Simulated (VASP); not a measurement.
KMgF3:

```
CELL_PARAMETERS angstrom
4.05419 0.00000 0.00000
0.00000 4.05419 0.00000
0.00000 0.00000 4.05419
ATOMIC_POSITIONS crystal
K 0.50000 0.50000 0.50000
Mg 0.00000 0.00000 0.00000
F 0.50000 0.00000 0.00000
F 0.00000 0.50000 0.00000
F 0.00000 0.00000 0.50000
```

* Program: VASP 6.6.1
* Task: relaxation of cell and atoms
* Functional: LDA
* Potentials or basis: VASP PAW LDA potentials, release 64 (K_sv, Mg, F)
* Cutoff: 600 eV
* k mesh: 6 × 6 × 6
* Occupations: fermi-dirac, width 0.02 eV
* Spin: no spin polarisation

At the start: pressure -8.2 GPa; volume 13.33 Å³/atom.

**Question.** Where does the relaxation end?

**Answer.** Over 5 steps the energy falls by 44.3 meV/atom and the volume is 11.79 Å³/atom (-11.5 %); space group Pm-3m (No. 221, to 0.1 Å) before and after.

The path:
| step | energy change (eV) | largest force (eV/Å) | pressure (GPa) | volume (Å³) |
| --- | --- | --- | --- | --- |
| 1 | 0.0000 | 0.0000 | -8.25 | 66.64 |
| 2 | -0.2142 | 0.0000 | -1.82 | 60.24 |
| 3 | -0.2215 | 0.0000 | -0.08 | 59.02 |
| 4 | -0.2215 | 0.0000 | 0.14 | 58.88 |
| 5 | -0.2215 | 0.0000 | 0.00 | 58.97 |

Final structure:
```
CELL_PARAMETERS angstrom
3.89231 0.00000 0.00000
0.00000 3.89231 0.00000
0.00000 0.00000 3.89231
ATOMIC_POSITIONS crystal
K 0.50000 0.50000 0.50000
Mg 0.00000 0.00000 0.00000
F 0.50000 0.00000 0.00000
F 0.00000 0.50000 0.00000
F 0.00000 0.00000 0.50000
```

The LDA cell relaxation behind this (5 atoms in its input) took 54 s on one MPI rank of Intel Xeon Platinum 8259CL (Skylake/Cascade Lake). Launch command: `mpirun -np 1 vasp_std > vasp.out`. The host was shared, so the time is rough.
